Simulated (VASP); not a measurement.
# Co (P6_3/mmc) in VASP: further runs

Co is run at these levels: PBEsol, PBE; tasks: single point.

Everything below comes from runs of VASP 6.6.1. Logs are shortened: lines on timing, memory, paths and dates and some standing lists are left out, and cuts for length are marked.

## Step 1: The cell of the first run

It takes space group P6_3/mmc (No. 194, hexagonal). The conventional cell has a = 2.503 Å, b = 2.503 Å, c = 8.195 Å, α = 90.00°, β = 90.00°, γ = 120.00°. Within 3.3 Å of Co (site symmetry -6m2) lie 12 Co at 2.50 to 2.51 Å. Within 3.3 Å of Co (site symmetry -3m) lie 12 Co at 2.50 to 2.51 Å.

## Step 2: Single point, PBEsol, collinear spin, ferromagnetic start (volume scaled by 1.04)

INCAR

```
ALGO = Normal ; EDIFF = 1E-7
ENCUT = 520 ; GGA = PS
ISIF = 2 ; ISMEAR = -1
ISPIN = 2 ; LASPH = True
LCHARG = True ; LELF = True
LMAXMIX = 4 ; LORBIT = 11
LREAL = False ; LVHAR = True
LWAVE = False ; MAGMOM = 2 2 2 2
NBANDS = 30 ; NELM = 150
PREC = Accurate ; SIGMA = 0.05
```

KPOINTS

```
k-points
0
Gamma
  12 12 4
```

POSCAR

```
Co
1.0
    2.5030729010      0.0000000000      0.0000000000
   -1.2515364506      2.1677247198      0.0000000000
    0.0000000000      0.0000000000      8.1946701348
Co
4
Direct
    0.6666666667      0.3333333333      0.7500000000
    0.0000000000      0.0000000000      0.5000000000
    0.3333333333      0.6666666667      0.2500000000
    0.0000000000      0.0000000000      0.0000000000
```

Potentials or basis: VASP PAW PBE potentials, release 64 (Co).

On the command line:

```bash
> cat potpaw_PBE.64/Co/POTCAR > POTCAR
> mpirun -np 1 vasp_std > vasp.out
```

OUTCAR:

```text
EDIFF = 1E-7
   ENCUT = 520
   GGA = PS
   ISIF = 2
   ISMEAR = -1
   ISPIN = 2
   LASPH = True
   LORBIT = 11
   LREAL = False
   NELM = 150
   PREC = Accurate

 ion  position               nearest neighbor table
   1  0.667  0.333  0.750-   2 2.51   4 2.51   2 2.51   4 2.51   2 2.51   4 2.51
   2  0.000  0.000  0.500-   1 2.51   3 2.51   1 2.51   3 2.51   1 2.51   3 2.51
   3  0.333  0.667  0.250-   2 2.51   4 2.51   2 2.51   4 2.51   2 2.51   4 2.51
   4  0.000  0.000  0.000-   1 2.51   3 2.51   1 2.51   3 2.51   1 2.51   3 2.51

  LATTYP: Found a hexagonal cell.
 ALAT       =     2.5030729010
 C/A-ratio  =     3.2738439746

  Lattice vectors:

 A1 = (   2.5030729010,   0.0000000000,   0.0000000000)
 A2 = (  -1.2515364506,   2.1677247198,   0.0000000000)
 A3 = (   0.0000000000,   0.0000000000,   8.1946701348)

Analysis of symmetry for initial positions (statically):
=====================================================================
 Subroutine PRICEL returns:
 Original cell was already a primitive cell.

 Routine SETGRP: Setting up the symmetry group for a
 hexagonal supercell.

 Subroutine GETGRP returns: Found 24 space group operations
 (whereof 12 operations were pure point group operations)
 out of a pool of 24 trial point group operations.

The static configuration has the point symmetry D_3d.
 The point group associated with its full space group is D_6h.

Analysis of symmetry for dynamics (positions and initial velocities):
=====================================================================
 Subroutine PRICEL returns:
 Original cell was already a primitive cell.

 Routine SETGRP: Setting up the symmetry group for a
 hexagonal supercell.

 Subroutine GETGRP returns: Found 24 space group operations
 (whereof 12 operations were pure point group operations)
 out of a pool of 24 trial point group operations.

The dynamic configuration has the point symmetry D_3d.
 The point group associated with its full space group is D_6h.

Analysis of structural, dynamic, and magnetic symmetry:
=====================================================================
 Subroutine PRICEL returns:
 Original cell was already a primitive cell.

 Routine SETGRP: Setting up the symmetry group for a
 hexagonal supercell.

 Subroutine GETGRP returns: Found 24 space group operations
 (whereof 12 operations were pure point group operations)
 out of a pool of 24 trial point group operations.

The overall configuration has the point symmetry D_3d.
 The point group associated with its full space group is D_6h.

 Subroutine INISYM returns: Found 24 space group operations
 (whereof 12 operations are pure point group operations),
 and found     1 'primitive' translations

----------------------------------------------------------------------------------------

                                     Primitive cell

  volume of cell :      44.4641

  direct lattice vectors                    reciprocal lattice vectors
     2.503072901  0.000000000  0.000000000     0.399508939  0.230656594  0.000000000
    -1.251536451  2.167724720  0.000000000     0.000000000  0.461313187  0.000000000
     0.000000000  0.000000000  8.194670135     0.000000000  0.000000000  0.122030537

  length of vectors
     2.503072901  2.503072901  8.194670135     0.461313187  0.461313187  0.122030537

  position of ions in fractional coordinates (direct lattice)
     0.666666667  0.333333333  0.750000000
     0.000000000  0.000000000  0.500000000
     0.333333333  0.666666667  0.250000000
     0.000000000  0.000000000  0.000000000

  ion indices of the primitive-cell ions
   primitive index   ion index
                 1           1
                 2           2
                 3           3
                 4           4

----------------------------------------------------------------------------------------

 KPOINTS: k-points

Automatic generation of k-mesh.
 Grid dimensions read from file:
 generate k-points for:   12   12    4

 Generating k-lattice:

  Cartesian coordinates                     Fractional coordinates (reciprocal lattice)
     0.033292412  0.019221383  0.000000000     0.083333333  0.000000000  0.000000000
     0.000000000  0.038442766  0.000000000     0.000000000  0.083333333  0.000000000
     0.000000000  0.000000000  0.030507634     0.000000000  0.000000000  0.250000000

  Length of vectors
     0.038442766  0.038442766  0.030507634

  Shift w.r.t. Gamma in fractional coordinates (k-lattice)
     0.000000000  0.000000000  0.000000000

 Subroutine IBZKPT returns following result:
 ===========================================

 Found     57 irreducible k-points:

 Following reciprocal coordinates:
            Coordinates               Weight
  0.000000  0.000000  0.000000      1.000000
  0.083333  0.000000  0.000000      6.000000
  0.166667  0.000000  0.000000      6.000000
  0.250000  0.000000  0.000000      6.000000
  0.333333  0.000000  0.000000      6.000000
[... 23 lines left out ...]
   EDIFF  = 0.1E-06   stopping-criterion for ELM
   LREAL  =      F    real-space projection
   EDIFFG = 0.1E-05   stopping-criterion for IOM
   NSW    =      0    number of steps for IOM
   IBRION =     -1    ionic relax: 0-MD 1-quasi-New 2-CG
   NFREE  =      0    steps in history (QN), initial steepest desc. (CG)
   ISIF   =      2    stress and relaxation
   ISYM   =      2    0-nonsym 1-usesym 2-fastsym
   POTIM  = 0.5000    time-step for ionic-motion
   TEBEG  =    0.0;   TEEND  =   0.0 temperature during run
   PSTRESS=    0.0 pullay stress
   NELECT =      36.0000    total number of electrons
   NUPDOWN=      -1.0000    fix difference up-down
   EMIN   =  10.00;   EMAX   =-10.00  energy-range for DOS
   EFERMI =   0.00;   METHOD = LEGACY
   ISMEAR =    -1;   SIGMA  =   0.05  broadening in eV -4-tet -1-fermi 0-gaus
   EFERMI_NEDOS =   21; number of points for ismear=-14 and -15
   IALGO  =     38    algorithm
   IMIX   =      4    mixing-type and parameters
     AMIX     =   0.40;   BMIX     =  1.00
     AMIX_MAG =   1.60;   BMIX_MAG =  1.00
  volume/ion in A,a.u.               =      11.12        75.01
  Fermi-wavevector in a.u.,A,eV,Ry     =   1.525829  2.883399 31.676474  2.328155
  Thomas-Fermi vector in A             =   2.633946
   LORBIT       =     11    0 simple, 1 ext, 2 COOP (PROOUT), +10 PAW based schemes
   GGA     = PS    functional components
   LHFCALC =     F    Hartree Fock is set to
   AEXX    =    0.0000 exact exchange contribution
   IVDW    =     0    specifies the selected vdW correction
   LEPSILON=     F    determine dielectric tensor
   LRPA    =     F    only Hartree local field effects (RPA)
 spin polarized calculation
  energy-cutoff  :      520.00
  volume of cell :       44.46
 maximum number of plane-waves:      1218
 NGX is ok and might be reduce to    20
   NGX =  9   NGY =  9   NGZ = 31

 number of electron      36.0000021 magnetization       6.6899163

 Free energy of the ion-electron system (eV)
  ---------------------------------------------------
  ext. energy  EPLUGINS =         0.00000000
  ---------------------------------------------------
  free energy    TOTEN  =       -30.77783104 eV

  energy without entropy =      -30.74375809  energy(sigma->0) =      -30.76079456

 E-fermi :   9.7936     XC(G=0): -13.4364

 val. band max:        9.7905888530   @ k =   0.1667   0.0833   0.0000
 cond. band min:       9.7998315738   @ k =   0.2500   0.0000   0.2500
 fundamental gap:      0.0092427208
 Fermi energy:         9.7936069013

 spin component 1

 k-point     1 :       0.0000    0.0000    0.0000
  band No.  band energies     occupation
      1       0.8925      1.00000
      2       3.0563      1.00000
      3       3.0820      1.00000
      4       4.6778      1.00000
      5       6.7933      1.00000
      6       6.8245      1.00000
[... 781 lines left out ...]
     29      24.0796      0.00000
     30      24.9215      0.00000

 [... further k-points ...]

 spin component 2

 k-point     1 :       0.0000    0.0000    0.0000
  band No.  band energies     occupation
      1       0.9687      1.00000
      2       3.2094      1.00000
      3       3.2152      1.00000
      4       5.6463      1.00000
      5       8.1802      1.00000
      6       8.2329      1.00000
[... 781 lines left out ...]
     29      24.5048      0.00000
     30      25.3810      0.00000

 [... further k-points ...]
[... 5 lines left out ...]
  --------------------------------------------------------------------------------------
  -------------------------------------------------------------------------------------
  Total       -3.5275912     -3.5275912     -4.4927520      0.0000000      0.0000000     -0.0000000
  in kB     -127.1100035   -127.1100035   -161.8877251      0.0000000      0.0000000     -0.0000000
  external PRESSURE =    -138.7025773 kB  Pullay stress =       0.0000000 kB

 VOLUME and BASIS-vectors are now :
 -----------------------------------------------------------------------------
  energy-cutoff  :      520.00
  volume of cell :       44.46
      direct lattice vectors                 reciprocal lattice vectors
     2.503072901  0.000000000  0.000000000     0.399508939  0.230656594  0.000000000
    -1.251536451  2.167724720  0.000000000     0.000000000  0.461313187  0.000000000
     0.000000000  0.000000000  8.194670135     0.000000000  0.000000000  0.122030537

 POSITION                                       TOTAL-FORCE (eV/Angst)
 -----------------------------------------------------------------------------------
      1.25154      0.72257      6.14600        -0.000000      0.000000     -0.000000
      0.00000      0.00000      4.09734         0.000000      0.000000      0.000000
     -0.00000      1.44515      2.04867         0.000000     -0.000000      0.000000
      0.00000      0.00000      0.00000         0.000000      0.000000      0.000000
 -----------------------------------------------------------------------------------
    total drift:                                0.000000     -0.000000      0.000000

  FREE ENERGIE OF THE ION-ELECTRON SYSTEM (eV)
  ---------------------------------------------------
  free  energy   TOTEN  =       -30.7778310360 eV

  energy  without entropy=      -30.7437580863  energy(sigma->0) =      -30.76079456

 total charge

# of ion       s       p       d       tot
------------------------------------------
    1        0.481   0.508   7.232   8.221
    2        0.482   0.504   7.240   8.226
    3        0.481   0.508   7.232   8.221
    4        0.482   0.504   7.240   8.226
--------------------------------------------------
tot          1.925   2.024  28.943  32.893

 magnetization (x)

# of ion       s       p       d       tot
------------------------------------------
    1       -0.012  -0.047   1.756   1.697
    2       -0.012  -0.044   1.738   1.681
    3       -0.012  -0.047   1.756   1.697
    4       -0.012  -0.044   1.738   1.681
--------------------------------------------------
tot         -0.049  -0.183   6.988   6.756
```

Run time: 2 min. Hardware: 1 thread of AMD EPYC 9R14 (Zen 4), shared host; peak memory 0.21 GiB.

What came out:

```yaml
Free_energy: -30.7778 eV
Pressure: -13.9 GPa
Net_moment: 6.69 μB per cell
Site_moments: Co +1.70, +1.68 μB
Valence_electrons_inside_the_program's_atomic_spheres: Co 8.22, 8.23
```

Levels at points of the mesh, in eV from the Fermi level:
Spin up:
```tsv
k point	band 20	band 21	band 22	band 23	band 24	band 25
(0.00, 0.00, 0.00)	-1.22	-1.22	-0.85	-0.85	-0.33	5.87
(0.50, 0.00, 0.00)	-0.59	0.21	1.29	2.32	2.92	6.67
(0.00, 0.00, 0.50)	-1.66	-1.01	-1.01	-1.01	-1.01	8.84
(0.50, 0.00, 0.50)	-0.62	1.13	1.13	2.64	2.64	7.03
```
Spin down:
```csv
k point,band 11,band 12,band 13,band 14,band 15,band 16,band 17,band 18
"(0.00, 0.00, 0.00)",-1.05,-0.78,-0.78,-0.73,-0.73,-0.30,0.07,0.07
"(0.50, 0.00, 0.00)",-0.75,-0.07,-0.04,0.53,1.17,1.18,1.18,1.22
"(0.00, 0.00, 0.50)",-0.97,-0.97,-0.87,-0.87,-0.87,-0.87,0.25,0.25
"(0.50, 0.00, 0.50)",-0.78,-0.78,-0.21,-0.21,0.80,0.80,1.18,1.18
```

Caveat: the cell differs from its parent crystal (volume scaled by 1.04); the PAW data sets were made with another functional, which shifts forces and pressure a little.

## Step 3: Single point, PBEsol, collinear spin, ferromagnetic start (volume scaled by 1.06)

INCAR

```
PREC = Accurate
ENCUT = 520
EDIFF = 1E-6
ISMEAR = -1
SIGMA = 0.05
LREAL = F
LASPH = T
NELM = 150
ALGO = Fast
ISIF = 2
LWAVE = F
LCHARG = T
ISPIN = 2
MAGMOM = 2 2 2 2
LORBIT = 11
LMAXMIX = 4
GGA = PS
LELF = T
LVHAR = T
NBANDS = 30
```

KPOINTS

```
Automatic mesh
0
Gamma
  12 12 4
```

POSCAR

```
Co
1.0
    2.5190164704      0.0000000000      0.0000000000
   -1.2595082352      2.1815322559      0.0000000000
    0.0000000000      0.0000000000      8.2468668932
Co
4
Direct
    0.6666666667      0.3333333333      0.7500000000
    0.0000000000      0.0000000000      0.5000000000
    0.3333333333      0.6666666667      0.2500000000
    0.0000000000      0.0000000000      0.0000000000
```

Potentials or basis: VASP PAW PBE potentials, release 64 (Co).

On the command line:

```bash
> cat potpaw_PBE.64/Co/POTCAR > POTCAR
> mpirun -np 1 vasp_std > vasp.out
```

Run time: 2 min. Hardware: 1 thread of AMD EPYC 9R14 (Zen 4), shared host; peak memory 0.22 GiB.

The run converged. Its results:

```
Free energy                                           : -30.6954 eV
Pressure                                              : -17.0 GPa
Net moment                                            : 6.75 μB per cell
Site moments                                          : Co +1.71, +1.70 μB
Valence electrons inside the program's atomic spheres : Co 8.19
```

Stress tensor (GPa, compression positive):
```
-15.95   0.00   0.00
  0.00 -15.95   0.00
  0.00   0.00 -19.14
```

Levels at points of the mesh, in eV from the Fermi level:
Spin up:
```
           k point  band 18  band 19  band 20  band 21  band 22  band 23  band 24  band 25  band 26  band 27
(0.00, 0.00, 0.00)    -1.53    -1.53    -1.24    -1.24    -0.88    -0.88    -0.31     5.71    14.10    14.10
(0.50, 0.00, 0.00)    -0.66    -0.65    -0.63     0.21     1.27     2.24     2.84     6.50     6.53     9.90
(0.00, 0.00, 0.50)    -1.67    -1.67    -1.67    -1.04    -1.04    -1.04    -1.04     8.67     8.67    20.12
(0.50, 0.00, 0.50)    -0.78    -0.66    -0.66     1.09     1.09     2.57     2.57     6.87     6.87     8.77
```
Spin down:
```
           k point  band 10  band 11  band 12  band 13  band 14  band 15  band 16  band 17  band 18  band 19
(0.00, 0.00, 0.00)    -1.01    -1.01    -0.75    -0.75    -0.71    -0.71    -0.29     0.08     0.08     0.40
(0.50, 0.00, 0.00)    -1.02    -0.73    -0.05    -0.03     0.52     1.14     1.16     1.16     1.20     1.24
(0.00, 0.00, 0.50)    -0.94    -0.94    -0.94    -0.84    -0.84    -0.84    -0.84     0.25     0.25     0.25
(0.50, 0.00, 0.50)    -0.78    -0.75    -0.75    -0.20    -0.20     0.79     0.79     1.16     1.16     1.26
```

Caveat: the cell differs from its parent crystal (volume scaled by 1.06); the PAW data sets were made with another functional, which shifts forces and pressure a little.

## Step 4: Single point, PBE, collinear spin, ferromagnetic start

This run uses another cell than the first one, of 10.69 Å³/atom, 0.962 times its volume.

INCAR

```
PREC = Accurate ; ENCUT = 520
EDIFF = 1E-7 ; ISMEAR = -1
SIGMA = 0.05 ; LREAL = False
LASPH = True ; NELM = 150
ALGO = Normal ; ISIF = 2
LWAVE = False ; LCHARG = True
ISPIN = 2 ; MAGMOM = 2 2 2 2
LORBIT = 11 ; LMAXMIX = 4
GGA = PE ; LELF = True
LVHAR = True ; NBANDS = 30
```

KPOINTS

```
regular mesh
0
Gamma
  17 17 5
```

POSCAR

```
Co
1.0
    2.4705617809      0.0000000000      0.0000000000
   -1.2352808905      2.1395692639      0.0000000000
    0.0000000000      0.0000000000      8.0882338000
Co
4
Direct
    0.6666666667      0.3333333333      0.7500000000
    0.0000000000      0.0000000000      0.5000000000
    0.3333333333      0.6666666667      0.2500000000
    0.0000000000      0.0000000000      0.0000000000
```

On the command line:

```bash
> cat potpaw_PBE.64/Co/POTCAR > POTCAR
> mpirun -np 1 vasp_std > vasp.out
```

It took 2.9 min on 1 thread of AMD EPYC 9R45 (Zen 5), shared host; peak memory 0.25 GiB.

The run converged. Its results:

* Free energy: -28.1293 eV
* Pressure: 3.4 GPa
* Net moment: 6.48 μB per cell
* Site moments: Co +1.65, +1.63 μB
* Valence electrons inside the program's atomic spheres: Co 8.30

Stress tensor (GPa, compression positive):
```
4.51 0.00 0.00
0.00 4.51 0.00
0.00 0.00 1.23
```

Levels at points of the mesh, in eV from the Fermi level:
Spin up:
```tsv
k point	band 19	band 20	band 21	band 22	band 23	band 24
(0.00, 0.00, 0.00)	-1.51	-1.19	-1.19	-0.80	-0.80	-0.29
```
Spin down:
```
           k point  band 10  band 11  band 12  band 13  band 14  band 15  band 16  band 17  band 18  band 19
(0.00, 0.00, 0.00)    -1.14    -1.14    -0.86    -0.86    -0.81    -0.81    -0.34     0.06     0.06     0.41
```

## Step 5: Single point, PBEsol

This run uses another cell than the first one, of 10.69 Å³/atom, 0.962 times its volume.

INCAR

```
  ALGO = Normal
  EDIFF = 1E-6
  ENCUT = 600
  GGA = PS
  GGA_COMPAT = F
  ISIF = 2
  ISMEAR = -1
  LASPH = T
  LCHARG = T
  LELF = T
  LREAL = F
  LVHAR = T
  LWAVE = F
  NBANDS = 42
  NELM = 120
  PREC = Accurate
  SIGMA = 0.05
```

KPOINTS

```
k-points
0
Gamma
  12 12 4
```

POSCAR is that of step 4.

Potentials or basis: VASP PAW PBE potentials, release 64 (Co_sv).

On the command line:

```bash
> cat potpaw_PBE.64/Co_sv/POTCAR > POTCAR
> mpirun -np 1 vasp_std > vasp.out
```

It took 2.5 min on 1 thread of Intel Xeon Platinum 8259CL at 2.50GHz (Skylake/Cascade Lake), shared host; peak memory 0.22 GiB.

It converged, with:

| Item | Value |
| --- | --- |
| Free energy | -30.4384 eV |
| Pressure | -22.2 GPa |
| Band gap on the k mesh | zero (band 34 reaches 12.40 eV, above the bottom of band 35 at 11.29 eV) |

Stress tensor (GPa, compression positive):
```
-21.65   0.00   0.00
  0.00 -21.65   0.00
  0.00   0.00 -23.22
```

Levels at points of the mesh, in eV from the Fermi level:
```tsv
k point	band 30	band 31	band 32	band 33	band 34	band 35	band 36	band 37	band 38	band 39
(0.00, 0.00, 0.00)	-1.56	-1.56	-0.80	-0.80	-0.44	-0.44	-0.25	-0.18	-0.18	0.25
(0.50, 0.00, 0.00)	0.32	0.32	0.34	0.37	0.44	0.46	0.46	0.48	1.52	3.04
(0.00, 0.00, 0.50)	-1.70	-1.63	-1.63	-0.62	-0.62	-0.62	-0.62	0.07	0.07	0.07
(0.50, 0.00, 0.50)	-0.83	-0.04	-0.04	0.34	0.34	0.45	0.45	1.81	1.81	3.21
```

Caveat: the PAW data sets were made with another functional, which shifts forces and pressure a little; the run has no spin polarisation.

## Step 6: Overview

```tsv
level	potentials or basis	spin	cell	k mesh	cutoff (eV)	second run	gap on the mesh (eV)	pressure (GPa)	moment (μB)
PBEsol	VASP PAW PBE potentials, release 64 (Co)	collinear, ferromagnetic start	a = 2.503, b = 2.503, c = 8.195 Å, angles 90.0, 90.0, 120.0°, 4 atoms	12 × 12 × 4	520	-	none	-13.9	6.69
PBEsol	VASP PAW PBE potentials, release 64 (Co)	collinear, ferromagnetic start	a = 2.519, b = 2.519, c = 8.247 Å, angles 90.0, 90.0, 120.0°, 4 atoms	12 × 12 × 4	520	-	none	-17.0	6.75
PBE	VASP PAW PBE potentials, release 64 (Co)	collinear, ferromagnetic start	a = 2.471, b = 2.471, c = 8.088 Å, angles 90.0, 90.0, 120.0°, 4 atoms	17 × 17 × 5	520	-	none	3.4	6.48
PBEsol	VASP PAW PBE potentials, release 64 (Co_sv)	off	a = 2.471, b = 2.471, c = 8.088 Å, angles 90.0, 90.0, 120.0°, 4 atoms	12 × 12 × 4	600	valence_matched	none	-22.2	-
```

Alike in all rows: task single point; smearing fermi-dirac 0.05 eV.

Caveats: the PAW data sets were made with another functional, which shifts forces and pressure a little (some runs).

Total energies depend on the potentials used, so only differences within one code and one set of settings carry meaning.
